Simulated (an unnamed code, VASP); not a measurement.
This is a calculation of Si for VASP 6.6.1.

Contents of INCAR:

```
PREC = Accurate
ENCUT = 500
EDIFF = 1E-6
ISMEAR = -1
SIGMA = 0.02
LREAL = False
LASPH = True
NELM = 120
ALGO = Normal
ISIF = 2
LWAVE = False
LCHARG = False
GGA = PE
NBANDS = 11
GGA_COMPAT = False
```

The input KPOINTS:

```
regular mesh
0
Gamma
  3 3 3
```

POSCAR

```
Si
1.0
    0.0000000000      2.7218511865      2.7218511865
    2.7218511865      0.0000000000      2.7218511865
    2.7218511865      2.7218511865      0.0000000000
Si
2
Direct
    0.5000000000      0.5000000000      0.5000000000
    0.7500000000      0.7500000000      0.7500000000
```

Potentials or basis: VASP PAW PBE potentials, release 64 (Si).

The run is started by

```sh
$ cat potpaw_PBE.64/Si/POTCAR > POTCAR
$ mpirun -np 1 vasp_std > vasp.out
```

Set up the same calculation for the unnamed code. Potentials there: all-electron LAPW, scalar-relativistic.

As run (the cutoff follows the program's own potentials):

The input input.yaml:

```yaml
crystal:
  lattice:
    - [0.0, 2.7218511865, 2.7218511865]
    - [2.7218511865, 0.0, 2.7218511865]
    - [2.7218511865, 2.7218511865, 0.0]
  atoms:
    - { symbol: Si, position: [0.5, 0.5, 0.5] }
    - { symbol: Si, position: [0.75, 0.75, 0.75] }
kpoints:
  mp_grid: { grid: [3, 3, 3] }
scf:
  occupations: { method: fermi_dirac, width: 0.02 }
hamiltonian:
  xc: pbe
  pseudopotentials: { kind: all_electron, lapw: { basis_error: 0.002 } }
output:
  forces: true
  stress: true
  eigenvalues: true
```

Potentials or basis: all-electron LAPW, scalar-relativistic.

Run with:

```bash
$ dft run input.yaml --threads 1 --pin off --max-ram 3072MiB --backend cpu --events-out ev --progress --plain --runs-dir out
```

Both were run:

|  | VASP | unnamed code | unnamed code less VASP |
| --- | --- | --- | --- |
| gap on the k mesh at the Fermi level (eV) | 0.70 | 0.70 | 0.000 |
| least direct gap on the mesh (eV) | 2.52 | 2.51 | -0.004 |
| pressure (GPa) | 3.2 | 3.3 | +0.05 |

The unnamed code ran all-electron here, and VASP with PAW potentials.

The k mesh is coarse, so the values compare programs but aren't converged.

How long it took:

- unnamed code: 0.29 s of wall time on 1 thread of an AMD EPYC 9R45 (Zen 5), started by `dft run input.yaml --threads 1 --pin off --max-ram 3072MiB --backend cpu --events-out ev --progress --plain --runs-dir out`.

Each run was timed once on a host shared with other jobs, which can slow it. A time includes anything else that the run computed. The unnamed code was a development build.
